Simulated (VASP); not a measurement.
# CuCl in VASP: further runs

Aim: see how the results for CuCl move with the level of theory and the settings. Levels: r2SCAN, PBE. Tasks: single point.

Everything below comes from runs of VASP 6.6.1. Logs are shortened: lines on timing, memory, paths and dates and some standing lists are left out, and cuts for length are marked.

## 1. The cell of the first run

The structure is orthorhombic, space group Imm2 (No. 44). Conventional cell: a = 3.750 Å, b = 3.825 Å, c = 5.356 Å, α = 90.00°, β = 90.00°, γ = 90.00°. Within 3.0 Å of Cu (site symmetry mm2) lie 4 Cl at 2.30 to 2.33 Å. Within 3.0 Å of Cl (site symmetry mm2) lie 4 Cu at 2.30 to 2.33 Å.

## 2. Single point, r2SCAN

The input, POSCAR:

```
CuCl
1.0
    0.0000000000      2.7050258772      2.7050258772
    2.6782434428      0.0267824344      2.6782434428
    2.6782434428      2.6782434428      0.0267824344
Cu Cl
1 1
Direct
    0.0000000000      0.0000000000      0.0000000000
    0.7500000000      0.7500000000      0.7500000000
```

The input, INCAR.step1:

```
SYSTEM = CuCl
PREC = Accurate
ENCUT = 660
ISMEAR = 0
SIGMA = 0.05
LREAL = .False.
LASPH = .True.
NELM = 120
NBANDS = 16
GGA = PE
ALGO = Normal
EDIFF = 1E-5
LWAVE = .True.
LCHARG = .False.
GGA_COMPAT = .False.
```

The input, INCAR.step2:

```
SYSTEM = CuCl
PREC = Accurate
ENCUT = 660
EDIFF = 1E-6
ISMEAR = 0
SIGMA = 0.05
LREAL = .False.
LASPH = .True.
NELM = 120
ALGO = Normal
ISIF = 2
LWAVE = .False.
LCHARG = .True.
METAGGA = R2SCAN
LMIXTAU = .True.
LELF = .True.
LVHAR = .True.
NBANDS = 16
ISTART = 1
GGA_COMPAT = .False.
```

The input, KPOINTS:

```
Automatic mesh
0
Gamma
  12 12 12
  0 0 0
```

Potentials or basis: VASP PAW PBE potentials, release 64 (Cu, Cl).

Started as:

```bash
> cat potpaw_PBE.64/Cu/POTCAR potpaw_PBE.64/Cl/POTCAR > POTCAR
> cp INCAR.step1 INCAR
> mpirun -np 1 vasp_std > vasp.out
> cp INCAR.step2 INCAR
> mpirun -np 1 vasp_std > vasp.out
```

OUTCAR:

```text
SYSTEM = CuCl
   PREC = Accurate
   ENCUT = 660
   EDIFF = 1E-6
   ISMEAR = 0
   LREAL = .False.
   LASPH = .True.
   NELM = 120
   ISIF = 2
   METAGGA = R2SCAN
   ISTART = 1

 ion  position               nearest neighbor table
   1  0.000  0.000  0.000-   2 2.30   2 2.30   2 2.33   2 2.33
   2  0.750  0.750  0.750-   1 2.30   1 2.30   1 2.33   1 2.33

  LATTYP: Found a body centered orthorhombic cell.
 ALAT       =     3.7497321182
 B/A-ratio  =     1.0202020202
 C/A-ratio  =     1.4284985478

  Lattice vectors:

 A1 = (  -2.6782434428,   2.6782434428,   0.0267824344)
 A2 = (  -2.6782434428,  -2.6782434428,  -0.0267824344)
 A3 = (   2.6782434428,   0.0267824344,   2.6782434428)

Analysis of symmetry for initial positions (statically):
=====================================================================
 Subroutine PRICEL returns:
 Original cell was already a primitive cell.

 Routine SETGRP: Setting up the symmetry group for a
 body centered orthorhombic supercell.

 Subroutine GETGRP returns: Found  4 space group operations
 (whereof  4 operations were pure point group operations)
 out of a pool of  8 trial point group operations.

The static configuration has the point symmetry C_2v.

Analysis of symmetry for dynamics (positions and initial velocities):
=====================================================================
 Subroutine PRICEL returns:
 Original cell was already a primitive cell.

 Routine SETGRP: Setting up the symmetry group for a
 body centered orthorhombic supercell.

 Subroutine GETGRP returns: Found  4 space group operations
 (whereof  4 operations were pure point group operations)
 out of a pool of  8 trial point group operations.

The dynamic configuration has the point symmetry C_2v.

 Subroutine INISYM returns: Found  4 space group operations
 (whereof  4 operations are pure point group operations),
 and found     1 'primitive' translations

----------------------------------------------------------------------------------------

                                     Primitive cell

  volume of cell :      38.4182

  direct lattice vectors                    reciprocal lattice vectors
     0.000000000  2.705025877  2.705025877    -0.186689526  0.184841115  0.184841115
     2.678243443  0.026782434  2.678243443     0.186689526 -0.188575279  0.188575279
     2.678243443  2.678243443  0.026782434     0.186689526  0.188575279 -0.188575279

  length of vectors
     3.825484282  3.787702889  3.787702889     0.321224929  0.325536866  0.325536866

  position of ions in fractional coordinates (direct lattice)
     0.000000000  0.000000000  0.000000000
     0.750000000  0.750000000  0.750000000

  ion indices of the primitive-cell ions
   primitive index   ion index
                 1           1
                 2           2

----------------------------------------------------------------------------------------

 KPOINTS: Automatic mesh

Automatic generation of k-mesh.
 Grid dimensions read from file:
 generate k-points for:   12   12   12

 Generating k-lattice:

  Cartesian coordinates                     Fractional coordinates (reciprocal lattice)
    -0.015557461  0.015403426  0.015403426     0.083333333  0.000000000  0.000000000
     0.015557461 -0.015714607  0.015714607     0.000000000  0.083333333  0.000000000
     0.015557461  0.015714607 -0.015714607     0.000000000  0.000000000  0.083333333

  Length of vectors
     0.026768744  0.027128072  0.027128072

  Shift w.r.t. Gamma in fractional coordinates (k-lattice)
     0.000000000  0.000000000  0.000000000

 Subroutine IBZKPT returns following result:
 ===========================================

 Found    280 irreducible k-points:

 Following reciprocal coordinates:
            Coordinates               Weight
  0.000000  0.000000  0.000000      1.000000
  0.083333  0.000000  0.000000      4.000000
  0.166667  0.000000 -0.000000      4.000000
  0.250000  0.000000  0.000000      4.000000
  0.333333  0.000000  0.000000      4.000000
  0.416667  0.000000  0.000000      4.000000
[... 16 lines left out ...]
  0.250000  0.166667  0.000000      8.000000
  0.333333  0.166667  0.000000      8.000000
 [... further k-points ...]
   k-points           NKPTS =    280   k-points in BZ     NKDIM =    280   number of bands    NBANDS=     16
   number of dos      NEDOS =    301   number of ions     NIONS =      2
   total plane-waves  NPLWV =  32768
   dimension x,y,z NGX =    32 NGY =   32 NGZ =   32
   dimension x,y,z NGXF=    64 NGYF=   64 NGZF=   64
   ions per type =               1   1
   NGX,Y,Z   is equivalent  to a cutoff of  13.91, 14.05, 14.05 a.u.
   NGXF,Y,Z  is equivalent  to a cutoff of  27.81, 28.09, 28.09 a.u.
 SYSTEM =  CuCl
   PREC   = accura    normal or accurate (medium, high low for compatibility)
   ISTART =      1    job   : 0-new  1-cont  2-samecut
   ICHARG =      0    charge: 1-file 2-atom 10-const
   ISPIN  =      1    spin polarized calculation?
   LNONCOLLINEAR =      F non collinear calculations
   LSORBIT =      F    spin-orbit coupling
   LASPH  =      T    aspherical Exc in radial PAW
   ENCUT  =  660.0 eV  48.51 Ry    6.96 a.u.   8.01  7.93  7.93*2*pi/ulx,y,z
   NELM   =    120;   NELMIN=  2; NELMDL=  0     # of ELM steps
   EDIFF  = 0.1E-05   stopping-criterion for ELM
   LREAL  =      F    real-space projection
   EDIFFG = 0.1E-04   stopping-criterion for IOM
   NSW    =      0    number of steps for IOM
   IBRION =     -1    ionic relax: 0-MD 1-quasi-New 2-CG
   NFREE  =      0    steps in history (QN), initial steepest desc. (CG)
   ISIF   =      2    stress and relaxation
   ISYM   =      2    0-nonsym 1-usesym 2-fastsym
   POTIM  = 0.5000    time-step for ionic-motion
   TEBEG  =    0.0;   TEEND  =   0.0 temperature during run
   PSTRESS=    0.0 pullay stress
   NELECT =      18.0000    total number of electrons
   NUPDOWN=      -1.0000    fix difference up-down
   EMIN   =  10.00;   EMAX   =-10.00  energy-range for DOS
   EFERMI =   0.00;   METHOD = LEGACY
   ISMEAR =     0;   SIGMA  =   0.05  broadening in eV -4-tet -1-fermi 0-gaus
   EFERMI_NEDOS =   21; number of points for ismear=-14 and -15
   IALGO  =     38    algorithm
   IMIX   =      4    mixing-type and parameters
     AMIX     =   0.40;   BMIX     =  1.00
     AMIX_MAG =   1.60;   BMIX_MAG =  1.00
  volume/ion in A,a.u.               =      19.21       129.63
  Fermi-wavevector in a.u.,A,eV,Ry     =   1.271511  2.402807 21.997083  1.616740
  Thomas-Fermi vector in A             =   2.404440
   LORBIT       =      0    0 simple, 1 ext, 2 COOP (PROOUT), +10 PAW based schemes
   METAGGA = R2SCAN    functional components
   LHFCALC =     F    Hartree Fock is set to
   AEXX    =    0.0000 exact exchange contribution
   IVDW    =     0    specifies the selected vdW correction
   LEPSILON=     F    determine dielectric tensor
   LRPA    =     F    only Hartree local field effects (RPA)
 non-spin polarized calculation
 Gauss-broadening in eV      SIGMA  =   0.05
  energy-cutoff  :      660.00
  volume of cell :       38.42
 maximum number of plane-waves:      1495
   NGX = 17   NGY = 15   NGZ = 15

 number of electron      17.9999999 magnetization

 Free energy of the ion-electron system (eV)
  ---------------------------------------------------
  ext. energy  EPLUGINS =         0.00000000
  ---------------------------------------------------
  free energy    TOTEN  =       -17.96807868 eV

  energy without entropy =      -17.96807868  energy(sigma->0) =      -17.96807868

 E-fermi :   4.2510     XC(G=0): -10.1552

 val. band max:        4.0411817662   @ k =   0.0000   0.0000   0.0000
 cond. band min:       4.9782884327   @ k =   0.0000   0.0000   0.0000
 fundamental gap:      0.9371066665
 Fermi energy:         4.2510129853

 k-point     1 :       0.0000    0.0000    0.0000
  band No.  band energies     occupation
      1     -13.9902      2.00000
      2      -1.3071      2.00000
      3      -1.3066      2.00000
      4      -1.3043      2.00000
      5       2.4527      2.00000
      6       2.4534      2.00000
[... 8 lines left out ...]
     15      16.2800      0.00000
     16      17.3855      0.00000

 k-point     2 :       0.0833    0.0000    0.0000
  band No.  band energies     occupation
      1     -13.9609      2.00000
      2      -1.4486      2.00000
      3      -1.3040      2.00000
      4      -1.3022      2.00000
      5       2.4478      2.00000
      6       2.4494      2.00000
[... 8 lines left out ...]
     15      15.9798      0.00000
     16      17.7479      0.00000

 k-point     3 :       0.1667    0.0000   -0.0000
  band No.  band energies     occupation
      1     -13.8793      2.00000
      2      -1.8097      2.00000
      3      -1.2970      2.00000
      4      -1.2966      2.00000
      5       2.4396      2.00000
      6       2.4434      2.00000
[... 8 lines left out ...]
     15      15.5654      0.00000
     16      17.5027      0.00000

 k-point     4 :       0.2500    0.0000    0.0000
  band No.  band energies     occupation
      1     -13.7641      2.00000
      2      -2.2577      2.00000
      3      -1.2914      2.00000
      4      -1.2879      2.00000
      5       2.4429      2.00000
      6       2.4492      2.00000
[... 8 lines left out ...]
     15      15.5650      0.00000
     16      16.8845      0.00000

 k-point     5 :       0.3333    0.0000    0.0000
  band No.  band energies     occupation
      1     -13.6441      2.00000
      2      -2.6699      2.00000
      3      -1.2875      2.00000
      4      -1.2810      2.00000
      5       2.4673      2.00000
      6       2.4754      2.00000
[... 8 lines left out ...]
     15      16.1480      0.00000
     16      16.5277      0.00000

 k-point     6 :       0.4167    0.0000    0.0000
  band No.  band energies     occupation
      1     -13.5530      2.00000
      2      -2.9557      2.00000
      3      -1.2858      2.00000
      4      -1.2770      2.00000
      5       2.5040      2.00000
      6       2.5129      2.00000
[... 8 lines left out ...]
     15      16.9332      0.00000
     16      17.1205      0.00000

 k-point     7 :       0.5000    0.0000    0.0000
  band No.  band energies     occupation
      1     -13.5189      2.00000
      2      -3.0577      2.00000
      3      -1.2854      2.00000
      4      -1.2758      2.00000
      5       2.5233      2.00000
      6       2.5319      2.00000
[... 8 lines left out ...]
     15      17.5817      0.00000
     16      17.7858      0.00000

 k-point     8 :       0.0000    0.0833    0.0000
  band No.  band energies     occupation
      1     -13.9593      2.00000
      2      -1.4483      2.00000
      3      -1.3044      2.00000
      4      -1.3041      2.00000
      5       2.4474      2.00000
      6       2.4476      2.00000
[... 8 lines left out ...]
     15      15.9450      0.00000
     16      17.7218      0.00000

 k-point     9 :       0.0833    0.0833   -0.0000
  band No.  band energies     occupation
      1     -13.9500      2.00000
      2      -1.4670      2.00000
      3      -1.3169      2.00000
      4      -1.3154      2.00000
      5       2.4255      2.00000
      6       2.4663      2.00000
[... 8 lines left out ...]
     15      16.3404      0.00000
     16      17.9923      0.00000
[... 172 lines left out ...]
 k-point    19 :      -0.0833    0.0833    0.0000
  band No.  band energies     occupation
      1     -13.9121      2.00000
      2      -1.6404      2.00000
      3      -1.3328      2.00000
      4      -1.2887      2.00000
      5       2.4219      2.00000
      6       2.4613      2.00000
[... 8 lines left out ...]
     15      15.8878      0.00000
     16      18.2510      0.00000

 k-point    20 :       0.0000    0.1667   -0.0000
  band No.  band energies     occupation
      1     -13.8733      2.00000
      2      -1.8121      2.00000
      3      -1.3003      2.00000
      4      -1.2977      2.00000
      5       2.4370      2.00000
      6       2.4395      2.00000
[... 8 lines left out ...]
     15      15.4926      0.00000
     16      17.4117      0.00000

 k-point    21 :       0.0833    0.1667    0.0000
  band No.  band energies     occupation
      1     -13.8820      2.00000
      2      -1.7417      2.00000
      3      -1.3237      2.00000
      4      -1.3101      2.00000
      5       2.3971      2.00000
      6       2.4752      2.00000
[... 8 lines left out ...]
     15      16.1569      0.00000
     16      18.2390      0.00000

 k-point    22 :       0.1667    0.1667    0.0000
  band No.  band energies     occupation
      1     -13.8385      2.00000
      2      -1.8567      2.00000
      3      -1.3431      2.00000
      4      -1.3417      2.00000
      5       2.3536      2.00000
      6       2.5028      2.00000
[... 8 lines left out ...]
     15      16.5225      0.00000
     16      19.5331      0.00000

 k-point    23 :       0.2500    0.1667    0.0000
  band No.  band energies     occupation
      1     -13.7528      2.00000
      2      -2.1274      2.00000
      3      -1.3726      2.00000
      4      -1.3517      2.00000
      5       2.3242      2.00000
      6       2.5240      2.00000
[... 8 lines left out ...]
     15      16.5942      0.00000
     16      19.3616      0.00000

 k-point    24 :       0.3333    0.1667    0.0000
  band No.  band energies     occupation
      1     -13.6452      2.00000
      2      -2.4374      2.00000
      3      -1.4306      2.00000
      4      -1.3505      2.00000
      5       2.3269      2.00000
      6       2.5437      2.00000
[... 8 lines left out ...]
     15      16.8775      0.00000
     16      18.7783      0.00000

 [... further k-points ...]

------------------------ aborting loop because EDIFF is reached ----------------------------------------

  FORCE on cell =-STRESS in cart. coord.  units (eV):
  Direction    XX          YY          ZZ          XY          YZ          ZX
  --------------------------------------------------------------------------------------
  -------------------------------------------------------------------------------------
  Total        0.0252719      0.0264959      0.0264959      0.0000000     -0.2087705      0.0000000
  in kB        1.0539294      1.1049759      1.1049759      0.0000000     -8.7064883      0.0000000
  external PRESSURE =       1.0879604 kB  Pullay stress =       0.0000000 kB

 VOLUME and BASIS-vectors are now :
 -----------------------------------------------------------------------------
  energy-cutoff  :      660.00
  volume of cell :       38.42
      direct lattice vectors                 reciprocal lattice vectors
     0.000000000  2.705025877  2.705025877    -0.186689526  0.184841115  0.184841115
     2.678243443  0.026782434  2.678243443     0.186689526 -0.188575279  0.188575279
     2.678243443  2.678243443  0.026782434     0.186689526  0.188575279 -0.188575279

 POSITION                                       TOTAL-FORCE (eV/Angst)
 -----------------------------------------------------------------------------------
      0.00000      0.00000      0.00000        -0.075519      0.000000      0.000000
      4.01737      4.05754      4.05754         0.075519     -0.000000     -0.000000
 -----------------------------------------------------------------------------------
    total drift:                                0.004599     -0.000000     -0.000000

  FREE ENERGIE OF THE ION-ELECTRON SYSTEM (eV)
  ---------------------------------------------------
  free  energy   TOTEN  =       -17.9680786752 eV

  energy  without entropy=      -17.9680786752  energy(sigma->0) =      -17.96807868
```

It took 15 min on 1 thread of Intel Xeon 8259CL, shared host; peak memory 0.37 GiB.

What came out:

* Free energy: -17.9681 eV
* Pressure: 0.1 GPa
* Largest force: 0.076 eV/Å
* Band gap on the k mesh: 0.94 eV

Forces in eV/Å, atoms in the order of the input:
```
Cu  -0.076  0.000  0.000
Cl   0.076  0.000  0.000
```

Caveat: the PAW data sets were made with another functional, which shifts forces and pressure a little.

## 3. Single point, PBE

The input, INCAR:

```
SYSTEM = CuCl
ALGO = Normal
EDIFF = 1E-6
ENCUT = 600
GGA = PE
GGA_COMPAT = .FALSE.
ISIF = 2
ISMEAR = 0
ISYM = 0
LASPH = .TRUE.
LCHARG = .TRUE.
LELF = .TRUE.
LREAL = .FALSE.
LVHAR = .TRUE.
LWAVE = .FALSE.
NBANDS = 16
NELM = 120
PREC = Accurate
SIGMA = 0.05
```

The input, KPOINTS:

```
Automatic mesh
0
Gamma
  12 12 12
  0.5 0.5 0.5
```

The input, POSCAR:

```
CuCl
1.0
    0.0000000000      2.6782434428      2.6782434428
    2.6782434428      0.0000000000      2.6782434428
    2.6782434428      2.6782434428      0.0000000000
Cu Cl
1 1
Direct
    0.0000000000      0.0000000000      0.0000000000
    0.7500000000      0.7500000000      0.7500000000
```

Potentials or basis: VASP PAW PBE potentials, release 64 (Cu, Cl).

Started as:

```bash
> cat potpaw_PBE.64/Cu/POTCAR potpaw_PBE.64/Cl/POTCAR > POTCAR
> mpirun -np 1 vasp_std > vasp.out
```

Run time: 59 min. Hardware: 1 thread of Intel Xeon 8259CL, shared host; peak memory 2.3 GiB.

Results (log left out):

```
Free energy            : -6.3326 eV
Pressure               : 2.2 GPa
Band gap on the k mesh : 0.72 eV
```

Levels at points of the mesh, in eV from the valence-band top:
| k point | band 7 | band 8 | band 9 | band 10 | band 11 | band 12 |
| --- | --- | --- | --- | --- | --- | --- |
| (0.04, 0.04, 0.04) | -0.06 | 0.00 | 0.00 | 0.72 | 6.71 | 6.78 |

Caveat: a shifted mesh leaves out Γ, where band edges can lie. As with any semilocal functional, this PBE gap is likely too small.
